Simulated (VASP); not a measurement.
A run of VASP 6.6.1 is set up as follows.

The input INCAR:

```
PREC = Accurate ; ENCUT = 600
EDIFF = 1E-7 ; ISMEAR = 0
SIGMA = 0.02 ; LREAL = False
LASPH = True ; NELM = 150
ALGO = Normal ; ISIF = 3
LWAVE = False ; LCHARG = False
LMAXMIX = 4 ; LDAU = True
LDAUTYPE = 2 ; LDAUL = 2 -1
LDAUU = 4 0 ; LDAUJ = 0 0
LDAUPRINT = 1 ; GGA = PE
IBRION = 2 ; NSW = 100
EDIFFG = -0.005
```

The input KPOINTS:

```
Automatic mesh
0
Gamma
  6 6 10
```

The input POSCAR:

```
TiO2
1.0
    4.5998373239      0.0000000000      0.0000000000
    0.0000000000      4.5998373239      0.0000000000
    0.0000000000      0.0000000000      2.9592135600
Ti O
2 4
Direct
    0.5000000000      0.5000000000      0.0000000000
    0.0000000000      0.0000000000      0.5000000000
    0.6956786800      0.6956786800      0.5000000000
    0.8043213200      0.1956786800      0.0000000000
    0.1956786800      0.8043213200      0.0000000000
    0.3043213200      0.3043213200      0.5000000000
```

Potentials or basis: VASP PAW PBE potentials, release 64 (Ti_sv, O).

The run is started by

```console
$ cat potpaw_PBE.64/Ti_sv/POTCAR potpaw_PBE.64/O/POTCAR > POTCAR
$ mpirun -np 1 vasp_std > vasp.out
```

(1) What does it give for the band gap on the k mesh?

(2) Predict the space group after relaxing (to 0.05 Å).

(3) What does it give for the relaxed cell?

(4) Predict the relaxed volume.

## Answers

(1) 2.24 eV, indirect (least direct gap 2.25 eV).

(2) P4_2/mnm (No. 136).

(3) a = 4.668 Å, b = 4.668 Å, c = 3.020 Å, α = 90.00°, β = 90.00°, γ = 90.00°.

(4) 10.96 Å³/atom.

The PBE+U cell relaxation behind this (6 atoms in its input) took 7.6 min of wall time on one MPI rank of Intel Xeon 6975P-C (Granite Rapids). The host was shared, so the time is rough.
